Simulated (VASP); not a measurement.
Rh:

```
CELL_PARAMETERS angstrom
-1.52010 1.52010 1.52010
1.52010 -1.52010 1.52010
1.52010 1.52010 -1.52010
ATOMIC_POSITIONS crystal
Rh 0.00000 0.00000 0.00000
```

This isn't the form of Rh at room conditions, which is fcc.

- Program: VASP 6.6.1
- Task: relaxation of cell and atoms
- Functional: PBE
- Potentials or basis: VASP PAW PBE potentials, release 64 (Rh_pv)
- Cutoff: 500 eV
- k mesh: 20 × 20 × 20
- Occupations: fermi-dirac, width 0.08 eV
- Spin: no spin polarisation

At the start: pressure 7.7 GPa; volume 14.05 Å³/atom.

Where does the relaxation end?

Over 4 steps the energy falls by 10.2 meV/atom and the volume is 14.49 Å³/atom (+3.1 %); space group Im-3m (No. 229, to 0.1 Å) before and after.

Step by step:
| step | energy change (eV) | largest force (eV/Å) | pressure (GPa) | volume (Å³) |
| --- | --- | --- | --- | --- |
| 1 | 0.0000 | 0.0000 | 7.71 | 14.05 |
| 2 | 0.0321 | 0.0000 | -12.89 | 15.47 |
| 3 | -0.0102 | 0.0000 | -0.15 | 14.50 |
| 4 | -0.0102 | 0.0000 | -0.01 | 14.49 |

Final structure:
```
CELL_PARAMETERS angstrom
-1.53576 1.53576 1.53576
1.53576 -1.53576 1.53576
1.53576 1.53576 -1.53576
ATOMIC_POSITIONS crystal
Rh 0.00000 0.00000 0.00000
```

Run time: the PBE cell relaxation behind this took 90 s on one MPI rank of Intel Xeon 8481C. The command was `mpirun -np 1 vasp_std > vasp.out`. The host was shared, so the time is rough.
